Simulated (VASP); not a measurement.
# MoS2 (w_h.pb) in VASP: single point with PBEsol+D3(BJ)

Aim: the single point of MoS2 (w_h.pb) with PBEsol+D3(BJ).

Program: VASP 6.6.1. These are calculated values, not measurements. Logs are shortened: lines on timing, memory, paths and dates and some standing lists are left out, and cuts for length are marked.

## Step 1: The cell of the first run

The cell holds a slab with vacuum, 3 atoms: a = 3.140 Å, b = 3.140 Å, c = 25.050 Å, α = 90.00°, β = 90.00°, γ = 120.00°.

## Step 2: Single point, PBEsol+D3(BJ)

The input, INCAR:

```
SYSTEM = MoS2
PREC = Accurate ; ENCUT = 400
EDIFF = 1E-6 ; ISMEAR = 0
SIGMA = 0.04 ; LREAL = .False.
LASPH = .True. ; NELM = 120
ALGO = Normal ; ISIF = 2
LWAVE = .False. ; LCHARG = .False.
LDIPOL = .True. ; IDIPOL = 3
DIPOL = 0.5 0.5 0.647 ; GGA = PS
IVDW = 12 ; NBANDS = 20
GGA_COMPAT = .False. ; NELMDL = -8
```

The input, KPOINTS:

```
regular mesh
0
Gamma
  12 12 1
  0 0 0
```

The input, POSCAR:

```
MoS2
1.0
    1.5699717929      2.7192709118      0.0000000000
   -3.1399435859      0.0000000000      0.0000000000
    0.0000000000      0.0000000000     25.0498156220
S Mo
2 1
Direct
    0.3333333333      0.6666666667      0.5841548546
    0.3333333333      0.6666666667      0.7096862095
    1.0000000000      0.0000000000      0.6478515538
```

Potentials or basis: VASP PAW PBE potentials, release 64 (S, Mo_sv).

Run with:

```bash
$ cat potpaw_PBE.64/S/POTCAR potpaw_PBE.64/Mo_sv/POTCAR > POTCAR
$ mpirun -np 1 vasp_std > vasp.out
```

OUTCAR:

```text
SYSTEM = MoS2
   PREC = Accurate
   ENCUT = 400
   EDIFF = 1E-6
   ISMEAR = 0
   LREAL = .False.
   LASPH = .True.
   NELM = 120
   ISIF = 2
   GGA = PS
   IVDW = 12
   NELMDL = -8
 IVDW          = 12

 ion  position               nearest neighbor table
   1  0.333  0.667  0.584-   3 2.42   3 2.42   3 2.42
   2  0.333  0.667  0.710-   3 2.38   3 2.38   3 2.38
   3  0.000  0.000  0.648-   2 2.38   2 2.38   2 2.38   1 2.42   1 2.42   1 2.42

  LATTYP: Found a hexagonal cell.
 ALAT       =     3.1399435858
 C/A-ratio  =     7.9777916186

  Lattice vectors:

 A1 = (   1.5699717929,   2.7192709118,   0.0000000000)
 A2 = (  -3.1399435859,   0.0000000000,   0.0000000000)
 A3 = (   0.0000000000,   0.0000000000,  25.0498156220)

Analysis of symmetry for initial positions (statically):
=====================================================================
 Subroutine PRICEL returns:
 Original cell was already a primitive cell.

 Routine SETGRP: Setting up the symmetry group for a
 hexagonal supercell.

 Subroutine GETGRP returns: Found  6 space group operations
 (whereof  6 operations were pure point group operations)
 out of a pool of 24 trial point group operations.

The static configuration has the point symmetry C_3v.

Analysis of symmetry for dynamics (positions and initial velocities):
=====================================================================
 Subroutine PRICEL returns:
 Original cell was already a primitive cell.

 Routine SETGRP: Setting up the symmetry group for a
 hexagonal supercell.

 Subroutine GETGRP returns: Found  6 space group operations
 (whereof  6 operations were pure point group operations)
 out of a pool of 24 trial point group operations.

The dynamic configuration has the point symmetry C_3v.

 Subroutine INISYM returns: Found  6 space group operations
 (whereof  6 operations are pure point group operations),
 and found     1 'primitive' translations

----------------------------------------------------------------------------------------

                                     Primitive cell

  volume of cell :     213.8843

  direct lattice vectors                    reciprocal lattice vectors
     1.569971793  2.719270912  0.000000000     0.000000000  0.367745632  0.000000000
    -3.139943586  0.000000000  0.000000000    -0.318477059  0.183872816  0.000000000
     0.000000000  0.000000000 25.049815622     0.000000000  0.000000000  0.039920454

  length of vectors
     3.139943586  3.139943586 25.049815622     0.367745632  0.367745632  0.039920454

  position of ions in fractional coordinates (direct lattice)
     0.333333333  0.666666667  0.584154855
     0.333333333  0.666666667  0.709686209
     0.000000000  0.000000000  0.647851554

  ion indices of the primitive-cell ions
   primitive index   ion index
                 1           1
                 2           2
                 3           3

----------------------------------------------------------------------------------------

 KPOINTS: regular mesh

Automatic generation of k-mesh.
 Grid dimensions read from file:
 generate k-points for:   12   12    1

 Generating k-lattice:

  Cartesian coordinates                     Fractional coordinates (reciprocal lattice)
     0.000000000  0.030645469  0.000000000     0.083333333  0.000000000  0.000000000
    -0.026539755  0.015322735  0.000000000     0.000000000  0.083333333  0.000000000
     0.000000000  0.000000000  0.039920454     0.000000000  0.000000000  1.000000000

  Length of vectors
     0.030645469  0.030645469  0.039920454

  Shift w.r.t. Gamma in fractional coordinates (k-lattice)
     0.000000000  0.000000000  0.000000000

 Subroutine IBZKPT returns following result:
 ===========================================

 Found     19 irreducible k-points:

 Following reciprocal coordinates:
            Coordinates               Weight
  0.000000  0.000000  0.000000      1.000000
  0.083333  0.000000  0.000000      6.000000
  0.166667  0.000000  0.000000      6.000000
  0.250000  0.000000  0.000000      6.000000
  0.333333  0.000000  0.000000      6.000000
  0.416667  0.000000  0.000000      6.000000
[... 11 lines left out ...]
  0.333333  0.250000  0.000000     12.000000
  0.333333  0.333333  0.000000      2.000000
   k-points           NKPTS =     19   k-points in BZ     NKDIM =     19   number of bands    NBANDS=     20
   number of dos      NEDOS =    301   number of ions     NIONS =      3
   total plane-waves  NPLWV =  67200
   dimension x,y,z NGX =    20 NGY =   20 NGZ =  168
   dimension x,y,z NGXF=    40 NGYF=   40 NGZF=  336
   ions per type =               2   1
   NGX,Y,Z   is equivalent  to a cutoff of  10.59, 10.59, 11.15 a.u.
   NGXF,Y,Z  is equivalent  to a cutoff of  21.18, 21.18, 22.30 a.u.
 SYSTEM =  MoS2
   PREC   = accura    normal or accurate (medium, high low for compatibility)
   ISTART =      0    job   : 0-new  1-cont  2-samecut
   ICHARG =      2    charge: 1-file 2-atom 10-const
   ISPIN  =      1    spin polarized calculation?
   LNONCOLLINEAR =      F non collinear calculations
   LSORBIT =      F    spin-orbit coupling
   LASPH  =      T    aspherical Exc in radial PAW
   ENCUT  =  400.0 eV  29.40 Ry    5.42 a.u.   5.12  5.12 40.85*2*pi/ulx,y,z
   NELM   =    120;   NELMIN=  2; NELMDL= -8     # of ELM steps
   EDIFF  = 0.1E-05   stopping-criterion for ELM
   LREAL  =      F    real-space projection
   EDIFFG = 0.1E-04   stopping-criterion for IOM
   NSW    =      0    number of steps for IOM
   IBRION =     -1    ionic relax: 0-MD 1-quasi-New 2-CG
   NFREE  =      0    steps in history (QN), initial steepest desc. (CG)
   ISIF   =      2    stress and relaxation
   ISYM   =      2    0-nonsym 1-usesym 2-fastsym
   POTIM  = 0.5000    time-step for ionic-motion
   TEBEG  =    0.0;   TEEND  =   0.0 temperature during run
   PSTRESS=    0.0 pullay stress
   NELECT =      26.0000    total number of electrons
   NUPDOWN=      -1.0000    fix difference up-down
   EMIN   =  10.00;   EMAX   =-10.00  energy-range for DOS
   EFERMI =   0.00;   METHOD = LEGACY
   ISMEAR =     0;   SIGMA  =   0.04  broadening in eV -4-tet -1-fermi 0-gaus
   EFERMI_NEDOS =   21; number of points for ismear=-14 and -15
   IALGO  =     38    algorithm
   IMIX   =      4    mixing-type and parameters
     AMIX     =   0.40;   BMIX     =  1.00
     AMIX_MAG =   1.60;   BMIX_MAG =  1.00
  volume/ion in A,a.u.               =      71.29       481.12
  Fermi-wavevector in a.u.,A,eV,Ry     =   0.810973  1.532517  8.948239  0.657677
  Thomas-Fermi vector in A             =   1.920247
   LORBIT       =      0    0 simple, 1 ext, 2 COOP (PROOUT), +10 PAW based schemes
   GGA     = PS    functional components
   LHFCALC =     F    Hartree Fock is set to
   AEXX    =    0.0000 exact exchange contribution
   IVDW    =    12    specifies the selected vdW correction
   LEPSILON=     F    determine dielectric tensor
   LRPA    =     F    only Hartree local field effects (RPA)
 non-spin polarized calculation
 Gauss-broadening in eV      SIGMA  =   0.04
  energy-cutoff  :      400.00
  volume of cell :      213.88
 maximum number of plane-waves:      3909
   NGX = 11   NGY = 11   NGZ = 81

 dipolmoment           0.000000      0.000000     -0.001053 electrons x Angstroem

 number of electron      26.0000000 magnetization

 dipolmoment           0.000000      0.000000      0.001654 electrons x Angstroem

 Free energy of the ion-electron system (eV)
  ---------------------------------------------------
  ext. energy  EPLUGINS =         0.00000000
  ---------------------------------------------------
  free energy    TOTEN  =       -23.41118536 eV

  energy without entropy =      -23.41118536  energy(sigma->0) =      -23.41118536

 E-fermi :  -2.4403     XC(G=0):  -3.1214

 val. band max:       -2.7438255691   @ k =   0.3333   0.3333   0.0000
 cond. band min:      -0.9066774203   @ k =   0.3333   0.3333   0.0000
 fundamental gap:      1.8371481488
 Fermi energy:        -2.4402693782

 k-point     1 :       0.0000    0.0000    0.0000
  band No.  band energies     occupation
      1     -63.4553      2.00000
      2     -37.6663      2.00000
      3     -37.3988      2.00000
      4     -37.3988      2.00000
      5     -16.9364      2.00000
      6     -15.6227      2.00000
[... 12 lines left out ...]
     19       2.8926      0.00000
     20       3.3093      0.00000

 k-point     2 :       0.0833    0.0000    0.0000
  band No.  band energies     occupation
      1     -63.4523      2.00000
      2     -37.6606      2.00000
      3     -37.4284      2.00000
      4     -37.4055      2.00000
      5     -16.8270      2.00000
      6     -15.5762      2.00000
[... 12 lines left out ...]
     19       3.0334      0.00000
     20       3.4760      0.00000

 k-point     3 :       0.1667    0.0000    0.0000
  band No.  band energies     occupation
      1     -63.4440      2.00000
      2     -37.6447      2.00000
      3     -37.5089      2.00000
      4     -37.4239      2.00000
      5     -16.5153      2.00000
      6     -15.4438      2.00000
[... 12 lines left out ...]
     19       3.4426      0.00000
     20       3.9032      0.00000

 k-point     4 :       0.2500    0.0000    0.0000
  band No.  band energies     occupation
      1     -63.4327      2.00000
      2     -37.6232      2.00000
      3     -37.6169      2.00000
      4     -37.4488      2.00000
      5     -16.0520      2.00000
      6     -15.2483      2.00000
[... 12 lines left out ...]
     19       4.0796      0.00000
     20       4.5754      0.00000

 k-point     5 :       0.3333    0.0000    0.0000
  band No.  band energies     occupation
      1     -63.4214      2.00000
      2     -37.7240      2.00000
      3     -37.6009      2.00000
      4     -37.4736      2.00000
      5     -15.5282      2.00000
      6     -15.0310      2.00000
[... 12 lines left out ...]
     19       4.7661      0.00000
     20       5.1757      0.00000

 k-point     6 :       0.4167    0.0000    0.0000
  band No.  band energies     occupation
      1     -63.4130      2.00000
      2     -37.8009      2.00000
      3     -37.5848      2.00000
      4     -37.4916      2.00000
      5     -15.0903      2.00000
      6     -14.8511      2.00000
[... 12 lines left out ...]
     19       5.0115      0.00000
     20       5.2498      0.00000

 k-point     7 :       0.5000    0.0000    0.0000
  band No.  band energies     occupation
      1     -63.4100      2.00000
      2     -37.8288      2.00000
      3     -37.5788      2.00000
      4     -37.4981      2.00000
      5     -14.9187      2.00000
      6     -14.7747      2.00000
[... 12 lines left out ...]
     19       5.1118      0.00000
     20       5.5409      0.00000
[... 162 lines left out ...]
 k-point    15 :       0.3333    0.1667    0.0000
  band No.  band energies     occupation
      1     -63.4100      2.00000
      2     -37.7752      2.00000
      3     -37.5789      2.00000
      4     -37.5543      2.00000
      5     -14.9393      2.00000
      6     -14.7604      2.00000
[... 12 lines left out ...]
     19       5.9122      0.00000
     20       5.9992      0.00000

 k-point    16 :       0.4167    0.1667    0.0000
  band No.  band energies     occupation
      1     -63.4073      2.00000
      2     -37.7938      2.00000
      3     -37.5738      2.00000
      4     -37.5660      2.00000
      5     -14.7948      2.00000
      6     -14.6819      2.00000
[... 12 lines left out ...]
     19       6.4025      0.00000
     20       6.5195      0.00000

 k-point    17 :       0.2500    0.2500    0.0000
  band No.  band energies     occupation
      1     -63.4100      2.00000
      2     -37.7498      2.00000
      3     -37.5807      2.00000
      4     -37.5789      2.00000
      5     -14.9464      2.00000
      6     -14.7551      2.00000
[... 12 lines left out ...]
     19       5.6884      0.00000
     20       5.9996      0.00000

 k-point    18 :       0.3333    0.2500    0.0000
  band No.  band energies     occupation
      1     -63.4058      2.00000
      2     -37.7550      2.00000
      3     -37.6237      2.00000
      4     -37.5709      2.00000
      5     -14.7255      2.00000
      6     -14.6230      2.00000
[... 12 lines left out ...]
     19       5.5157      0.00000
     20       6.6139      0.00000

 k-point    19 :       0.3333    0.3333    0.0000
  band No.  band energies     occupation
      1     -63.4043      2.00000
      2     -37.7222      2.00000
      3     -37.6745      2.00000
      4     -37.5680      2.00000
      5     -14.6561      2.00000
      6     -14.5585      2.00000
[... 12 lines left out ...]
     19       4.8299      0.00000
     20       6.9095      0.00000

------------------------ aborting loop because EDIFF is reached ----------------------------------------

 vacuum level on the upper side and lower side of the slab       (xc-potential included)         0.009        -0.025

 Edisp (eV)   -0.73774

 E8    (eV) :    -0.4837

  FORCE on cell =-STRESS in cart. coord.  units (eV):
  Direction    XX          YY          ZZ          XY          YZ          ZX
  --------------------------------------------------------------------------------------
  -------------------------------------------------------------------------------------
  Total      -1.09542    -1.09542    -1.07578     0.00000    -0.00000    -0.00000
  in kB      -8.20561    -8.20561    -8.05854     0.00000    -0.00000    -0.00000
  external pressure =       -8.16 kB  Pullay stress =        0.00 kB

 VOLUME and BASIS-vectors are now :
 -----------------------------------------------------------------------------
  energy-cutoff  :      400.00
  volume of cell :      213.88
      direct lattice vectors                 reciprocal lattice vectors
     1.569971793  2.719270912  0.000000000     0.000000000  0.367745632  0.000000000
    -3.139943586  0.000000000  0.000000000    -0.318477059  0.183872816  0.000000000
     0.000000000  0.000000000 25.049815622     0.000000000  0.000000000  0.039920454

 POSITION                                       TOTAL-FORCE (eV/Angst)
 -----------------------------------------------------------------------------------
     -1.56997      0.90642     14.63297        -0.000000      0.000000      0.655805
     -1.56997      0.90642     17.77751         0.000000     -0.000000      0.055932
      0.00000      0.00000     16.22856        -0.000000     -0.000000     -0.711737
 -----------------------------------------------------------------------------------
    total drift:                               -0.000000     -0.000000     -0.000186

  FREE ENERGIE OF THE ION-ELECTRON SYSTEM (eV)
  ---------------------------------------------------
  free  energy   TOTEN  =       -24.1489259040 eV

  energy  without entropy=      -24.1489259040  energy(sigma->0) =      -24.14892590

 vacuum level on the upper side and lower side of the slab         3.181         3.147
```

It took 2.2 min on 1 thread of AMD EPYC 7R43 (Zen 3), shared host; peak memory 0.22 GiB.

Results:

```yaml
Free_energy: -24.1489 eV
Largest_force: 0.712 eV/Å
Band_gap_on_the_k_mesh: 1.84 eV, direct
Dispersion_energy_per_atom: -0.246 eV
```

Forces in eV/Å, atoms in the order of the input:
```
S    0.000  0.000  0.656
S    0.000  0.000  0.056
Mo   0.000  0.000 -0.712
```

Caveat: the PAW data sets were made with another functional, which shifts forces and pressure a little.
